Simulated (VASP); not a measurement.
# HfO2 (Fm-3m) in VASP: elastic constants with PBE

Aim: the elastic constants of HfO2 with PBE.

Everything below comes from runs of VASP 6.6.1. Logs are shortened: lines on timing, memory, paths and dates and some standing lists are left out, and cuts for length are marked.

### Step 1. The cell of the first run

It takes space group Fm-3m (No. 225, cubic). The conventional cell has a = 5.115 Å, b = 5.115 Å, c = 5.115 Å, α = 90.00°, β = 90.00°, γ = 90.00°. Hf (site symmetry m-3m) has 8 O at 2.21 Å within 2.9 Å. Within 2.9 Å of O (site symmetry -43m) lie 4 Hf at 2.21 Å and 6 O at 2.56 Å.

### Step 2. Elastic constants, PBE

File INCAR:

```
PREC = Accurate ; ENCUT = 600
EDIFF = 1E-8 ; ISMEAR = 1
SIGMA = 0.1 ; LREAL = False
LASPH = True ; NELM = 100
ALGO = Normal ; ISIF = 3
LWAVE = False ; LCHARG = False
GGA = PE ; IBRION = 6
NFREE = 2 ; POTIM = 0.015
NSW = 1
```

File KPOINTS:

```
Automatic mesh
0
Gamma
  8 8 8
```

File POSCAR:

```
HfO2
1.0
    0.0000000000      2.5575000000      2.5575000000
    2.5575000000      0.0000000000      2.5575000000
    2.5575000000      2.5575000000      0.0000000000
Hf O
1 2
Direct
    0.0000000000      0.0000000000      0.0000000000
    0.2500000000      0.2500000000      0.2500000000
    0.7500000000      0.7500000000      0.7500000000
```

Potentials or basis: VASP PAW PBE potentials, release 64 (Hf_pv, O).

On the command line:

```sh
> cat potpaw_PBE.64/Hf_pv/POTCAR potpaw_PBE.64/O/POTCAR > POTCAR
> mpirun -np 1 vasp_std > vasp.out
```

OUTCAR:

```text
PREC = Accurate
   ENCUT = 600
   EDIFF = 1E-8
   ISMEAR = 1
   LREAL = False
   LASPH = True
   NELM = 100
   ISIF = 3
   GGA = PE
   IBRION = 6
   NFREE = 2
   POTIM = 0.015
   NSW = 1

 ion  position               nearest neighbor table
   1  0.000  0.000  0.000-   3 2.21   3 2.21   3 2.21   2 2.21   3 2.21   2 2.21   2 2.21   2 2.21

   2  0.250  0.250  0.250-   1 2.21   1 2.21   1 2.21   1 2.21
   3  0.750  0.750  0.750-   1 2.21   1 2.21   1 2.21   1 2.21

  LATTYP: Found a face centered cubic cell.
 ALAT       =     5.1150000000

  Lattice vectors:

 A1 = (   0.0000000000,   2.5575000000,   2.5575000000)
 A2 = (   2.5575000000,   0.0000000000,   2.5575000000)
 A3 = (   2.5575000000,   2.5575000000,   0.0000000000)

Analysis of symmetry for initial positions (statically):
=====================================================================
 Subroutine PRICEL returns:
 Original cell was already a primitive cell.

 Routine SETGRP: Setting up the symmetry group for a
 face centered cubic supercell.

 Subroutine GETGRP returns: Found 48 space group operations
 (whereof 48 operations were pure point group operations)
 out of a pool of 48 trial point group operations.

The static configuration has the point symmetry O_h .

Analysis of symmetry for dynamics (positions and initial velocities):
=====================================================================
 Subroutine PRICEL returns:
 Original cell was already a primitive cell.

 Routine SETGRP: Setting up the symmetry group for a
 face centered cubic supercell.

 Subroutine GETGRP returns: Found 48 space group operations
 (whereof 48 operations were pure point group operations)
 out of a pool of 48 trial point group operations.

The dynamic configuration has the point symmetry O_h .

 Subroutine INISYM returns: Found 48 space group operations
 (whereof 48 operations are pure point group operations),
 and found     1 'primitive' translations

----------------------------------------------------------------------------------------

                                     Primitive cell

  volume of cell :      33.4562

  direct lattice vectors                    reciprocal lattice vectors
     0.000000000  2.557500000  2.557500000    -0.195503421  0.195503421  0.195503421
     2.557500000  0.000000000  2.557500000     0.195503421 -0.195503421  0.195503421
     2.557500000  2.557500000  0.000000000     0.195503421  0.195503421 -0.195503421

  length of vectors
     3.616851186  3.616851186  3.616851186     0.338621859  0.338621859  0.338621859

  position of ions in fractional coordinates (direct lattice)
     0.000000000  0.000000000  0.000000000
     0.250000000  0.250000000  0.250000000
     0.750000000  0.750000000  0.750000000

  ion indices of the primitive-cell ions
   primitive index   ion index
                 1           1
                 2           2
                 3           3

----------------------------------------------------------------------------------------

 KPOINTS: Automatic mesh

Automatic generation of k-mesh.
 Grid dimensions read from file:
 generate k-points for:    8    8    8

 Generating k-lattice:

[... 118 lines left out ...]
  -------------------------------------------------------------------------------------
  Total       -1.3021369     -1.3021369     -1.3021369      0.0000000     -0.0000000     -0.0000000
  in kB      -62.3577303    -62.3577303    -62.3577303      0.0000000     -0.0000000     -0.0000000
  external PRESSURE =     -62.3577303 kB  Pullay stress =       0.0000000 kB
[... 92 lines left out ...]
  FREE ENERGIE OF THE ION-ELECTRON SYSTEM (eV)
  ---------------------------------------------------
  free  energy   TOTEN  =       -30.2456880017 eV

  energy  without entropy=      -30.2457474762  energy(sigma->0) =      -30.24570783

[... ionic steps 4 to 14 ...]

--------------------------------------- Ionic step       15  -------------------------------------------

 number of electron      21.9999994 magnetization

------------------------ aborting loop because EDIFF is reached ----------------------------------------
[... 69 lines left out ...]
--------------------------------------- Ionic step       17  -------------------------------------------

 number of electron      21.9999994 magnetization

 Free energy of the ion-electron system (eV)
  ---------------------------------------------------
  ext. energy  EPLUGINS =         0.00000000
  ---------------------------------------------------
  free energy    TOTEN  =       -30.23762020 eV

  energy without entropy =      -30.23782109  energy(sigma->0) =      -30.23768716

 E-fermi :   4.1053     XC(G=0): -11.6969

 val. band max:        4.0529610245   @ k =   0.0000   0.5000   0.5000
 cond. band min:       7.7832845964   @ k =   0.0000   0.5000   0.5000
 fundamental gap:      3.7303235719
 Fermi energy:         4.1053447804

 k-point     1 :       0.0000    0.0000    0.0000
  band No.  band energies     occupation
      1     -25.7594      2.00000
      2     -25.7568      2.00000
      3     -25.7540      2.00000
      4     -14.5151      2.00000
      5     -11.6142      2.00000
      6      -1.1453      2.00000
      7      -1.1291      2.00000
      8      -1.1119      2.00000
      9       3.4499      2.00000
     10       3.4580      2.00000
     11       3.4654      2.00000
     12       7.8691      0.00000
     13       7.8702      0.00000
     14       9.6778      0.00000
[... 401 lines left out ...]
      2     -25.9099      2.00000
      3     -25.8268      2.00000
      4     -12.9831      2.00000
      5     -12.4980      2.00000
      6      -0.6293      2.00000
      7      -0.3375      2.00000
      8       0.6367      2.00000
      9       1.8751      2.00000
     10       2.7505      2.00000
     11       2.8070      2.00000
     12       8.5564      0.00000
     13       8.9494      0.00000
     14      10.8124      0.00000
     15      11.8848      0.00000

 [... further k-points ...]

------------------------ aborting loop because EDIFF is reached ----------------------------------------

  FORCE on cell =-STRESS in cart. coord.  units (eV):
  Direction    XX          YY          ZZ          XY          YZ          ZX
  --------------------------------------------------------------------------------------
  -------------------------------------------------------------------------------------
  Total       -1.2954972     -1.3000941     -1.3000941      0.0000000      0.0836322      0.0000000
  in kB      -62.0397630    -62.2599056    -62.2599056      0.0000000      4.0050434      0.0000000
  external PRESSURE =     -62.1865248 kB  Pullay stress =       0.0000000 kB
[... 18 lines left out ...]
  FREE ENERGIE OF THE ION-ELECTRON SYSTEM (eV)
  ---------------------------------------------------
  free  energy   TOTEN  =       -30.2376201981 eV

  energy  without entropy=      -30.2378210888  energy(sigma->0) =      -30.23768716

 INTERNAL STRAIN TENSORS FROM STRAINED CELLS
 ============================================

 INTERNAL STRAIN TENSOR FOR ION    1 for displacements in x,y,z  (eV/Angst):
          X           Y           Z          XY          YZ          ZX
  --------------------------------------------------------------------------------
  x    -0.00000     0.00000     0.00000     0.00000    -0.00000    -0.00000
  y    -0.00000    -0.00000    -0.00000     0.00000     0.00000    -0.00000
  z     0.00000     0.00000     0.00000     0.00000     0.00000     0.00000

 INTERNAL STRAIN TENSORS FROM DISPLACED ATOMS
 ============================================

 INTERNAL STRAIN TENSOR FOR ION    1 for displacements in x,y,z  (eV/Angst):
          X           Y           Z          XY          YZ          ZX
  --------------------------------------------------------------------------------
  x     0.00000     0.00000     0.00000     0.00000     0.00000     0.00000
  y     0.00000     0.00000     0.00000     0.00000     0.00000     0.00000
  z     0.00000     0.00000     0.00000     0.00000     0.00000     0.00000

 INTERNAL STRAIN TENSOR FOR ION    3 for displacements in x,y,z  (eV/Angst):
          X           Y           Z          XY          YZ          ZX
  --------------------------------------------------------------------------------
  x     0.00000     0.00000     0.00000     0.00000     5.57025     0.00000
  y    -0.00000     0.00000    -0.00000     0.00000     0.00000     5.57025
  z    -0.00000    -0.00000     0.00000     5.57025     0.00000     0.00000

 Eigenvectors and eigenvalues of the dynamical matrix
 ----------------------------------------------------

   1 f  =   16.510182 THz   103.736535 2PiTHz  550.720400 cm-1    68.280597 meV
             X         Y         Z           dx          dy          dz
      0.000000  0.000000  0.000000     0.000000    0.000000    0.000000
      1.278750  1.278750  1.278750     0.000000    0.000000   -0.707107
      3.836250  3.836250  3.836250    -0.000000   -0.000000    0.707107
[... 43 lines left out ...]
   9 f/i=    0.003449 THz     0.021673 2PiTHz    0.115056 cm-1     0.014265 meV
             X         Y         Z           dx          dy          dz
      0.000000  0.000000  0.000000     0.851088   -0.335143   -0.104321
      1.278750  1.278750  1.278750     0.255231   -0.100505   -0.031285
      3.836250  3.836250  3.836250     0.255231   -0.100505   -0.031285

--------------------------------------------------------------------------------------------------------

 ELASTIC MODULI CONTR FROM IONIC RELAXATION (kBar)
 Direction    XX          YY          ZZ          XY          YZ          ZX
 --------------------------------------------------------------------------------
 XX          -0.0000     -0.0000     -0.0000      0.0000     -0.0000      0.0000
 YY          -0.0000     -0.0000     -0.0000      0.0000     -0.0000      0.0000
 ZZ          -0.0000     -0.0000     -0.0000      0.0000     -0.0000      0.0000
 XY           0.0000      0.0000      0.0000   -166.5294      0.0000     -0.0000
 YZ          -0.0000     -0.0000     -0.0000      0.0000   -166.5294      0.0000
 ZX           0.0000      0.0000      0.0000     -0.0000      0.0000   -166.5294
 --------------------------------------------------------------------------------

 TOTAL ELASTIC MODULI (kBar)
 Direction    XX          YY          ZZ          XY          YZ          ZX
 --------------------------------------------------------------------------------
 XX        5322.5080    804.2095    804.2095      0.0000      0.0000      0.0000
 YY         804.2095   5322.5080    804.2095      0.0000      0.0000     -0.0000
 ZZ         804.2095    804.2095   5322.5080      0.0000     -0.0000      0.0000
 XY           0.0000      0.0000      0.0000    612.7680      0.0000     -0.0000
 YZ           0.0000      0.0000     -0.0000      0.0000    612.7680      0.0000
 ZX           0.0000     -0.0000      0.0000     -0.0000      0.0000    612.7680
 --------------------------------------------------------------------------------
```

It took 20 min on 1 thread of AMD EPYC 7R43 (Zen 3), shared host; peak memory 0.34 GiB.

What came out:

| Item | Value |
| --- | --- |
| Elastic constants C11, C12, C44 | 526, 74, 61 GPa |
| Voigt bulk modulus | 225 GPa |
| Highest phonon frequency at Γ, LO-TO splitting left out | 551 cm⁻¹ |

Phonon frequencies in cm⁻¹ (negative: imaginary):
| q point | frequencies |
| --- | --- |
| (0.000, 0.000, 0.000) | 0 0 0 197 197 197 551 551 551 |

Elastic tensor in Voigt notation (GPa, in the Cartesian axes of the cell as first typed):
```
526  74  74   0   0   0
 74 526  74   0   0   0
 74  74 526   0   0   0
  0   0   0  61   0   0
  0   0   0   0  61   0
  0   0   0   0   0  61
```

Clamped-ion elastic tensor (GPa):
```
526  74  74   0   0   0
 74 526  74   0   0   0
 74  74 526   0   0   0
  0   0   0  78   0   0
  0   0   0   0  78   0
  0   0   0   0   0  78
```

Pressure term: the cell is under a tension of 6.2 GPa (a pressure of −6.2 GPa), the mean of the first three numbers on OUTCAR's first "in kB" line. By the convention of its IBRION = 6 tables, VASP leaves the pressure out of the nine constants of the upper-left block (C11, C12, …, C33). The slopes of stress against strain, which give the moduli and decide stability, include it. So 6.2 GPa was taken from those nine, and the others, such as C44, are unchanged. That makes C11 526 GPa in place of 532, and the Voigt bulk modulus 225 GPa in place of 231. The table in the OUTCAR excerpt is as VASP printed it.

Caveat: the cell is under stress, which shifts elastic constants; spin-orbit coupling is left out, which moves the levels of the heavy elements.
